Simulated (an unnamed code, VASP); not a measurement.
# MgSe: VASP beside the unnamed code

```xyz
8
Lattice="6.8913 0.0000 0.0000 0.0000 4.4022 0.0000 0.0000 0.0000 7.4273" Properties=species:S:1:pos:R:3 pbc="T T T"
Mg    5.8223    3.3017    2.9615
Mg    4.5146    1.1006    6.6752
Mg    2.3767    3.3017    0.7521
Mg    1.0690    1.1006    4.4658
Se    5.3230    1.1006    4.2399
Se    5.0140    3.3017    0.5262
Se    1.8774    1.1006    6.9011
Se    1.5683    3.3017    3.1874
```

Alike in both runs: task single point; functional PBEsol; k mesh 4 × 6 × 4; occupations gaussian, width 0.02 eV; no spin polarisation.

|  | VASP | unnamed code |
| --- | --- | --- |
| version | VASP 6.6.1 | unnamed code |
| potentials or method | VASP PAW PBE potentials, release 64 (Mg, Se), cutoff 600 eV | scalar-relativistic, plane waves, PAW |
| valence electrons in the cell | 32 | 104 |

|  | VASP | unnamed code | unnamed code less VASP |
| --- | --- | --- | --- |
| gap on the k mesh at the Fermi level (eV) | 2.25 | 2.25 | 0.000 |
| least direct gap on the mesh (eV) | 2.25 | 2.25 | 0.000 |
| pressure (GPa) | -1.2 | -1.2 | +0.01 |
| rms of the force components (eV/Å) | 0.020 | 0.020 | +0.0003 |

VASP's potentials were made for PBE, not for PBEsol. Atom by atom the forces differ by 0.001 eV/Å (rms over components). VASP's potentials hold 32 valence electrons a cell and the unnamed code's 104, so a difference there can come from the potentials and not from the codes.

Run times:

- unnamed code: 49 s of wall time on 4 threads of an Arm Neoverse V2, started by `dft run input.yaml --threads 4 --pin off --max-ram 8192MiB --backend cpu --events-out ev --progress --plain --runs-dir out`.

Each run was timed once on a host shared with other jobs, which can slow it. A time includes anything else that the run computed. The unnamed code was a development build. These times show the scale of the cost.
